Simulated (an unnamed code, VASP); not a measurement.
# Two plane-wave programs on Na

```xyz
1
Lattice="-1.7939 1.7939 1.7939 1.7939 -1.7939 1.7939 1.7939 1.7939 -1.7939" Properties=species:S:1:pos:R:3 pbc="T T T"
Na    0.0000    0.0000    0.0000
```

Alike in both runs: task relaxation of cell and atoms; functional r2SCAN; k mesh 8 × 8 × 8; occupations gaussian, width 0.1 eV; no spin polarisation.

```csv
,VASP,unnamed code
version,VASP 6.6.1,unnamed code
potentials or method,"VASP PAW PBE potentials, release 64 (Na_pv), cutoff 600 eV","scalar-relativistic, plane waves, PAW"
valence electrons in the cell,7,9
```

|  | VASP | unnamed code | unnamed code less VASP |
| --- | --- | --- | --- |
| gap on the k mesh at the Fermi level, each at its own relaxed structure (eV) | none | none | - |
| relaxed volume (Å³/atom) | 38.04 | 37.38 | -0.656 |
| relaxed cell length with the largest relative difference (Å) | 3.670 | 3.648 | -0.0212 |

VASP's potentials were made for PBE, not for r2SCAN. A gap of «none» marks a metal or a gap that the smearing closes. VASP's potentials hold 7 valence electrons a cell and the unnamed code's 9, so a difference there can come from the potentials and not from the codes.

Noted on VASP's run: the volume moved by over 15 %.

Run times:

|  | VASP | unnamed code |
| --- | --- | --- |
| wall time | not given | 7.1 s |
| run on | 1 core | 1 thread |
| processor | Intel Xeon 6975P-C | Arm Neoverse V2 |
| launch command | `mpirun -np 1 vasp_std > vasp.out` | `dft run input.yaml --threads 1 --pin off --max-ram 2560MiB --backend cpu --events-out ev --progress --plain --runs-dir out` |

Each run was timed once on a shared host, so it is rough. The unnamed code's time covers its whole relaxation, of 6 steps. The unnamed code was a development build. These times show the scale of the cost.
